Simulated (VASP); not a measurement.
# LiCl: relaxation of cell and atoms with LDA

Crystal: LiCl.

```
Li Cl
1.0
     0.00000    2.75742    2.75742
     2.75742    0.00000    2.75742
     2.75742    2.75742    0.00000
Li Cl
1 1
Cartesian
  0.0000 0.0000 0.0000
  1.3787 1.3787 1.3787
```

```json
{
 "Program": "VASP 6.6.1",
 "Task": "relaxation of cell and atoms",
 "Functional": "LDA",
 "Potentials or basis": "VASP PAW LDA potentials, release 64 (Li_sv, Cl)",
 "Cutoff": "600 eV",
 "k mesh": "8 × 8 × 8",
 "Occupations": "fermi-dirac, width 0.02 eV",
 "Spin": "no spin polarisation",
 "Dipole correction": "no",
 "Further INCAR settings": "ALGO = Normal; EDIFF = 1e-07; IBRION = 2; EDIFFG = -0.005; NSW = 80; ISIF = 3"
}
```

```json
{
  "Relaxed volume": "18.80 Å³/atom",
  "Relaxed cell": "a = 3.760 Å, b = 3.760 Å, c = 3.760 Å, α = 60.00°, β = 60.00°, γ = 60.00°",
  "Space group after relaxing (to 0.1 Å)": "F-43m (No. 216)",
  "Energy gained by relaxing": "19.2 meV/atom",
  "Ionic steps": "4",
  "Pressure after relaxing": "0.0 GPa",
  "Band gap on the k mesh": "5.94 eV"
}
```

The path:
| step | energy change (eV) | largest force (eV/Å) | pressure (GPa) | volume (Å³) |
| --- | --- | --- | --- | --- |
| 1 | 0.0000 | 0.0000 | -2.60 | 41.93 |
| 2 | -0.0267 | 0.0000 | -1.56 | 39.90 |
| 3 | -0.0383 | 0.0000 | -0.22 | 37.91 |
| 4 | -0.0385 | 0.0000 | 0.02 | 37.60 |

Final structure:
```
Li Cl
1.0
     0.00000    2.65897    2.65897
     2.65897    0.00000    2.65897
     2.65897    2.65897    0.00000
Li Cl
1 1
Direct
  0.00000 0.00000 0.00000
  0.25000 0.25000 0.25000
```

Levels at points of the mesh, in eV from the valence-band top:
```csv
k point,band 1,band 2,band 3,band 4,band 5,band 6,band 7,band 8,band 9
"(0.00, 0.00, 0.00)",-41.66,-12.85,0.00,0.00,0.00,5.94,9.97,9.97,9.97
"(0.50, 0.00, 0.00)",-41.66,-12.48,-2.40,-0.35,-0.35,8.29,10.14,10.14,10.81
"(0.50, 0.50, 0.00)",-41.66,-12.36,-1.92,-1.01,-1.01,6.18,9.45,13.95,14.15
```

Run time: 54 s on 1 thread of Oxide Virtual Turin-like Processor (shared host), peak memory 0.12 GiB.

Caveat: the cutoff is under 1.25 times the usual one of these potentials, so pressure, stress and relaxed cells hold a basis-set (Pulay) error; the structure was generated, so it needn't be the stable form of LiCl. A k mesh can miss the band edges.
